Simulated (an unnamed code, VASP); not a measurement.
## One calculation of W2Br3, two programs

```xyz
5
Lattice="5.0324 -3.6929 -0.0506 5.0324 3.6929 -0.0506 -0.5624 0.0000 3.4993" Properties=species:S:1:pos:R:3 pbc="T T T"
W     9.0877    0.2583    0.5878
W     0.4146    0.2583    2.8104
Br    4.7512    1.7058    1.6991
Br    6.4412   -1.1095    2.9319
Br    3.0611   -1.1095    0.4663
```

Change from the starting cell: the structure that the rattled cell fell into.

Alike in both runs: functional PBE; k mesh 6 × 6 × 12; occupations gaussian, width 0.1 eV; no spin polarisation.

The unnamed code relaxed the structure, and its values are those at the end. VASP's run is a single point on that final structure, the one shown.

```csv
,VASP,unnamed code
version,VASP 6.6.1,unnamed code
potentials or method,"VASP PAW PBE potentials, release 64 (W_sv, Br)","scalar-relativistic, plane waves, PAW"
plane-wave cutoff (eV),520,420
valence electrons in the cell,49,49
```

|  | VASP | unnamed code | unnamed code less VASP |
| --- | --- | --- | --- |
| gap on the k mesh at the Fermi level (eV) | none | none | - |
| pressure (GPa) | 0.2 | 0.0 | -0.21 |
| rms of the force components (eV/Å) | 0.045 | 0.004 | -0.0404 |

A gap of «none» marks a metal or a gap that the smearing closes.

Spin-orbit coupling is off throughout.

How long it took:

- unnamed code: 155 s of wall time on 1 thread of an Intel Xeon 6975P-C (Granite Rapids), started by `dft run input.yaml --threads 1 --pin off --max-ram 2560MiB --backend cpu --events-out ev --progress --plain --runs-dir out`.

Each run was timed once on a shared host, so it is rough. The unnamed code's time covers its whole relaxation, of 7 steps. The unnamed code was a development build. These times show the scale of the cost.
